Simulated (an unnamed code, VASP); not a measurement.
# MgO: VASP beside the unnamed code

Contents of POSCAR:

```
MgO
1.0
    0.0000000000      2.1021674155      2.1862541121
    2.1021674155      0.0000000000      2.1862541121
    2.1021674155      2.1021674155      0.0000000000
Mg O
1 1
Direct
    0.0000000000      0.0000000000      0.0000000000
    0.5000000000      0.5000000000      0.5000000000
```

The input INCAR.step1:

```
PREC = Accurate
ENCUT = 920
ISMEAR = 0
SIGMA = 0.01
LREAL = False
LASPH = True
NELM = 120
NBANDS = 15
GGA = PE
ALGO = Normal
EDIFF = 1E-5
LWAVE = True
LCHARG = False
GGA_COMPAT = False
```

The input INCAR.step2:

```
PREC = Accurate
ENCUT = 920
EDIFF = 1E-6
ISMEAR = 0
SIGMA = 0.01
LREAL = False
LASPH = True
NELM = 120
ALGO = Normal
ISIF = 2
LWAVE = False
LCHARG = False
METAGGA = R2SCAN
LMIXTAU = True
NBANDS = 15
ISTART = 1
GGA_COMPAT = False
```

The input KPOINTS:

```
Automatic mesh
0
Gamma
  10 10 10
```

Input for the unnamed code:

```yaml
crystal:
  lattice:
    - [0.0, 2.1021674155, 2.1862541121]
    - [2.1021674155, 0.0, 2.1862541121]
    - [2.1021674155, 2.1021674155, 0.0]
  atoms:
    - { symbol: Mg, position: [0.0, 0.0, 0.0] }
    - { symbol: O, position: [0.5, 0.5, 0.5] }
kpoints:
  mp_grid: { grid: [10, 10, 10] }
  band_path:
    path:
      - [0.0, 0.0, 0.0]
      - [0.5, 0.0, 0.5]
      - [0.625, 0.25, 0.625]
      - [0.375, 0.375, 0.75]
      - [0.5, 0.5, 0.5]
      - [0.5, 0.25, 0.75]
    npoints: 1
hamiltonian:
  xc: r2scan
scf:
  occupations: { method: fixed }
  n_extra_bands: 4
output:
  forces: true
  stress: true
  eigenvalues: true
```

Change from the starting cell: uniaxial_z strain +4.0%.

Alike in both runs: task single point; functional r2SCAN; k mesh 10 × 10 × 10; no spin polarisation.

|  | VASP | unnamed code |
| --- | --- | --- |
| version | VASP 6.6.1 | unnamed code |
| potentials or method | VASP PAW PBE potentials, release 64 (Mg_sv, O) | plane waves, PAW |
| plane-wave cutoff (eV) | 920 | 500 |
| occupations | gaussian, width 0.01 eV | fixed |
| valence electrons in the cell | 16 | 16 |

|  | VASP | unnamed code | unnamed code less VASP |
| --- | --- | --- | --- |
| gap on the k mesh at the Fermi level (eV) | 5.25 | 5.23 | -0.018 |
| pressure (GPa) | -5.0 | -5.6 | -0.54 |
| traceless stress, the component that is largest in VASP (GPa) | -4.18 | -4.16 | +0.019 |

VASP's potentials were made for PBE, not for r2SCAN.

How long it took:

|  | VASP | unnamed code |
| --- | --- | --- |
| wall time | not given | 1.6 s |
| run on | 1 core | 2 threads |
| processor | Intel Xeon Platinum 8259CL (Skylake/Cascade Lake) | AMD EPYC 7R13 (Zen 3) |
| launch command | `mpirun -np 1 vasp_std > vasp.out` | `dft run input.yaml --threads 2 --pin off --max-ram 29491MiB --backend cpu --events-out ev --progress --plain --runs-dir out` |

Each time is that of a single run on a host shared with other jobs, which can slow it. A time includes anything else that the run computed. The unnamed code was a development build. These times show the scale of the cost.
